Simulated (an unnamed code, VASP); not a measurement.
# Two plane-wave programs on Si5WO12

```
W Si O
1.0
     9.83272    0.00000    0.00000
    -2.45818    4.25769    0.00000
     0.00000    0.00000    5.40840
W Si O
1 5 12
Direct
  0.22040 0.00152 0.66957
  0.73307 0.98362 0.65372
  0.98881 0.45445 0.32249
  0.51021 0.45388 0.32549
  0.27333 0.57087 0.04321
  0.77319 0.52457 0.97308
  0.19565 0.33407 0.81031
  0.69964 0.25048 0.76510
  0.38464 0.11390 0.43920
  0.85167 0.11717 0.41907
  0.43578 0.58814 0.12541
  0.93806 0.55796 0.06816
  0.14794 0.43676 0.27442
  0.65255 0.42474 0.20388
  0.02123 0.72141 0.52842
  0.56890 0.69422 0.55875
  0.30222 0.91442 0.96425
  0.80693 0.85932 0.86409
```

Alike in both runs: task single point; functional PBEsol; k mesh 4 × 4 × 3; occupations gaussian, width 0.05 eV; no spin polarisation.

```csv
,VASP,unnamed code
version,VASP 6.6.1,unnamed code
potentials or method,"VASP PAW PBE potentials, release 64 (W_sv, Si, O)","scalar-relativistic, plane waves, PAW"
plane-wave cutoff (eV),600,420
valence electrons in the cell,106,106
```

|  | VASP | unnamed code | unnamed code less VASP |
| --- | --- | --- | --- |
| gap on the k mesh at the Fermi level (eV) | none | none | - |
| pressure (GPa) | 2.3 | 1.7 | -0.67 |
| traceless stress, the component that is largest in VASP (GPa) | 1.79 | 1.76 | -0.028 |
| rms of the force components (eV/Å) | 0.194 | 0.208 | +0.0141 |

VASP's potentials were made for PBE, not for PBEsol. Atom by atom the forces differ by 0.043 eV/Å (rms over components). A gap of «none» marks a metal or a gap that the smearing closes.

The k mesh is coarse, so the values compare programs but aren't converged. Neither program's run includes spin-orbit coupling.

Time and hardware:

- unnamed code: 15 s of wall time on 8 threads of an Arm Neoverse V1, started by `dft run input.yaml --threads 8 --pin off --max-ram 16384MiB --backend cpu --events-out ev --progress --plain --runs-dir out`.

Each time is that of a single run on a host shared with other jobs, which can slow it. A run may also have computed things that aren't shown. The unnamed code was a development build. These times show the scale of the cost.
